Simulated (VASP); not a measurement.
# SbO5 (F-43m) in VASP: a series of runs, part 2 of 2

VASP 6.6.1.

## Step 5: Relaxation of cell and atoms, PBE

This run uses another cell than the first one, of 9.90 Å³/atom.

INCAR

```
  PREC = Accurate
  ENCUT = 600
  EDIFF = 1E-7
  ISMEAR = 0
  SIGMA = 0.1
  LREAL = F
  LASPH = T
  NELM = 120
  ALGO = Normal
  ISIF = 3
  LWAVE = F
  LCHARG = F
  GGA = PE
  IBRION = 2
  NSW = 90
  EDIFFG = -0.04
  GGA_COMPAT = F
  NELMIN = 4
```

KPOINTS

```
regular mesh
0
Gamma
  6 6 6
```

POSCAR

```
SbO5
1.0
    0.0000000000      3.0972051240      3.0972051240
    3.0972051240      0.0000000000      3.0972051240
    3.0972051240      3.0972051240      0.0000000000
Sb O
1 5
Direct
    0.0000000000      0.0000000000      0.0000000000
    0.2500000000      0.2500000000      0.2500000000
    0.6266935817      0.6266935817      0.6266935817
    0.1199192550      0.6266935817      0.6266935817
    0.6266935817      0.6266935817      0.1199192550
    0.6266935817      0.1199192550      0.6266935817
```

Potentials or basis: VASP PAW PBE potentials, release 64 (Sb, O).

Started as:

```sh
$ cat potpaw_PBE.64/Sb/POTCAR potpaw_PBE.64/O/POTCAR > POTCAR
$ mpirun -np 1 vasp_std > vasp.out
```

OUTCAR:

```text
PREC = Accurate
   ENCUT = 600
   EDIFF = 1E-7
   ISMEAR = 0
   LREAL = F
   LASPH = T
   NELM = 120
   ISIF = 3
   GGA = PE
   IBRION = 2
   NSW = 90
   EDIFFG = -0.04
   NELMIN = 4

 ion  position               nearest neighbor table
   1  0.000  0.000  0.000-   5 2.56   4 2.56   6 2.56   3 2.56   3 2.56   3 2.56   6 2.56   4 2.56
                             6 2.56   5 2.56   4 2.56   5 2.56   2 2.68   2 2.68   2 2.68   2 2.68
   2  0.250  0.250  0.250-   1 2.68   1 2.68   1 2.68   1 2.68
   3  0.627  0.627  0.627-   1 2.56   1 2.56   1 2.56
   4  0.120  0.627  0.627-   1 2.56   1 2.56   1 2.56
   5  0.627  0.627  0.120-   1 2.56   1 2.56   1 2.56
   6  0.627  0.120  0.627-   1 2.56   1 2.56   1 2.56

  LATTYP: Found a face centered cubic cell.
 ALAT       =     6.1944102480

  Lattice vectors:

 A1 = (   0.0000000000,   3.0972051240,   3.0972051240)
 A2 = (   3.0972051240,   0.0000000000,   3.0972051240)
 A3 = (   3.0972051240,   3.0972051240,   0.0000000000)

Analysis of symmetry for initial positions (statically):
=====================================================================
 Subroutine PRICEL returns:
 Original cell was already a primitive cell.

 Routine SETGRP: Setting up the symmetry group for a
 face centered cubic supercell.

 Subroutine GETGRP returns: Found 24 space group operations
 (whereof 24 operations were pure point group operations)
 out of a pool of 48 trial point group operations.

The static configuration has the point symmetry T_d .

[... 184 lines left out ...]
      1.54860      1.54860      1.54860         0.000000      0.000000     -0.000000
      3.88200      3.88200      3.88200        -0.019808     -0.019808     -0.019808
      3.88200      2.31241      2.31241        -0.019808      0.019808      0.019808
      2.31241      2.31241      3.88200         0.019808      0.019808     -0.019808
      2.31241      3.88200      2.31241         0.019808     -0.019808      0.019808
 -----------------------------------------------------------------------------------
    total drift:                               -0.000001     -0.000001     -0.000001

  FREE ENERGIE OF THE ION-ELECTRON SYSTEM (eV)
  ---------------------------------------------------
  free  energy   TOTEN  =       -21.8422810100 eV

  energy  without entropy=      -21.7686587174  energy(sigma->0) =      -21.80546986

--------------------------------------- Ionic step        2  -------------------------------------------

 number of electron      34.9999994 magnetization

 Free energy of the ion-electron system (eV)
  ---------------------------------------------------
  ext. energy  EPLUGINS =         0.00000000
  ---------------------------------------------------
  free energy    TOTEN  =       -21.84520594 eV

  energy without entropy =      -21.77320715  energy(sigma->0) =      -21.80920655

 E-fermi :   5.3815     XC(G=0): -11.8889

 val. band max:        5.3801502535   @ k =  -0.3333   0.5000   0.1667
 cond. band min:       5.3871825400   @ k =   0.1667   0.1667   0.0000
 fundamental gap:      0.0070322864
 Fermi energy:         5.3814813330

 k-point     1 :       0.0000    0.0000    0.0000
  band No.  band energies     occupation
      1     -15.1570      2.00000
      2     -10.8500      2.00000
      3     -10.8500      2.00000
      4     -10.8500      2.00000
      5     -10.2238      2.00000
      6      -1.9410      2.00000
[... 373 lines left out ...]
     20       6.0720      0.00000
     21       6.1091      0.00000

------------------------ aborting loop because EDIFF is reached ----------------------------------------

  FORCE on cell =-STRESS in cart. coord.  units (eV):
  Direction    XX          YY          ZZ          XY          YZ          ZX
  --------------------------------------------------------------------------------------
  -------------------------------------------------------------------------------------
  Total        0.0199309      0.0199309      0.0199309     -0.0000000      0.0000000      0.0000000
  in kB        0.5436883      0.5436883      0.5436883     -0.0000000      0.0000000      0.0000000
  external PRESSURE =       0.5436883 kB  Pullay stress =       0.0000000 kB

 VOLUME and BASIS-vectors are now :
 -----------------------------------------------------------------------------
  energy-cutoff  :      600.00
  volume of cell :       58.73
      direct lattice vectors                 reciprocal lattice vectors
     0.000000000  3.085217507  3.085217507    -0.162063128  0.162063128  0.162063128
     3.085217507 -0.000000000  3.085217507     0.162063128 -0.162063128  0.162063128
     3.085217507  3.085217507  0.000000000     0.162063128  0.162063128 -0.162063128

 POSITION                                       TOTAL-FORCE (eV/Angst)
 -----------------------------------------------------------------------------------
      3.08522      3.08522      6.17044         0.000000      0.000000      0.000000
      1.54261      1.54261      1.54261         0.000000      0.000000      0.000000
      3.86602      3.86602      3.86602        -0.018727     -0.018727     -0.018727
      3.86602      2.30441      2.30441        -0.018727      0.018727      0.018727
      2.30441      2.30441      3.86602         0.018727      0.018727     -0.018727
      2.30441      3.86602      2.30441         0.018727     -0.018727      0.018727
 -----------------------------------------------------------------------------------
    total drift:                               -0.000001     -0.000001     -0.000001

  FREE ENERGIE OF THE ION-ELECTRON SYSTEM (eV)
  ---------------------------------------------------
  free  energy   TOTEN  =       -21.8452059422 eV

  energy  without entropy=      -21.7732071508  energy(sigma->0) =      -21.80920655

 reached required accuracy - stopping structural energy minimisation
```

Wall time 48 s (1 thread of Intel Xeon 8481C, shared host); peak memory 0.21 GiB.

Results:

```
Free energy                           : -21.8452 eV
Relaxed volume                        : 9.79 Å³/atom
Relaxed cell                          : a = 4.363 Å, b = 4.363 Å, c = 4.363 Å, α = 60.00°, β = 60.00°, γ = 60.00°
Space group after relaxing (to 0.1 Å) : F-43m (No. 216)
Energy gained by relaxing             : 0.5 meV/atom
Ionic steps                           : 2
Pressure after relaxing               : 0.1 GPa
Largest force after relaxing          : 0.032 eV/Å
Band gap on the k mesh                : zero (an odd number of electrons rules out a gap without spin polarisation)
```

Forces on the atoms (eV/Å):
```
Sb   0.000  0.000  0.000
O    0.000  0.000  0.000
O   -0.019 -0.019 -0.019
O   -0.019  0.019  0.019
O    0.019  0.019 -0.019
O    0.019 -0.019  0.019
```

Step by step:
```tsv
step	energy change (eV)	largest force (eV/Å)	pressure (GPa)	volume (Å³)
1	0.0000	0.0343	-1.30	59.42
2	-0.0029	0.0324	0.05	58.73
```

Final structure:
```
Sb O
1.0
     0.00000    3.08522    3.08522
     3.08522    0.00000    3.08522
     3.08522    3.08522    0.00000
Sb O
1 5
Direct
  0.00000 0.00000 0.00000
  0.25000 0.25000 0.25000
  0.62654 0.62654 0.62654
  0.12038 0.62654 0.62654
  0.62654 0.62654 0.12038
  0.62654 0.12038 0.62654
```

Levels at points of the mesh, in eV from the Fermi level:
```
           k point  band 13  band 14  band 15  band 16  band 17  band 18  band 19  band 20  band 21
(0.00, 0.00, 0.00)    -1.57    -1.57    -1.57     0.33     0.33     0.33     1.10     1.10     1.10
(0.50, 0.00, 0.00)    -2.03    -1.91    -1.62    -0.20    -0.13    -0.13     0.36     1.16     1.16
(0.50, 0.50, 0.00)    -1.85    -1.85    -1.77    -0.37    -0.14    -0.09    -0.09     0.99     0.99
```

Caveat: spin-orbit coupling is left out, which moves the levels of the heavy elements; an odd number of electrons without spin polarisation forces a metal; a magnetic or distorted state may lie lower.

## Step 6: Overview

```tsv
task	cell	k mesh	gap on the mesh (eV)	pressure (GPa)	relaxed volume (Å³/atom)	largest force (eV/Å)
single point	a = 4.702 Å, angles 60.0°, 6 atoms, atomic positions A	4 × 4 × 4	none	-17.6	-	-
relaxation of cell and atoms	relaxed from a = 4.380 Å, angles 60.0°, 6 atoms, atomic positions B	10 × 10 × 10	none	0.0	9.77	-
single point	a = 4.380 Å, angles 60.0°, 6 atoms, atomic positions B	6 × 6 × 6	none	-1.3	-	0.03
relaxation of cell and atoms	relaxed from a = 4.380 Å, angles 60.0°, 6 atoms, atomic positions B	6 × 6 × 6	none	0.1	9.79	0.03
```

Alike in all rows: level PBE; potentials or basis VASP PAW PBE potentials, release 64 (Sb, O); no spin polarisation; cutoff (eV) 600; smearing gaussian 0.1 eV.

Caveats: some runs use coarse meshes; spin-orbit coupling is left out, which moves the levels of the heavy elements; an odd number of electrons without spin polarisation forces a metal; a magnetic or distorted state may lie lower.

Total energies depend on the potentials used, so only differences within one code and one set of settings carry meaning.

The gap in the log of VASP goes by the Fermi energy; the results here count the filled bands.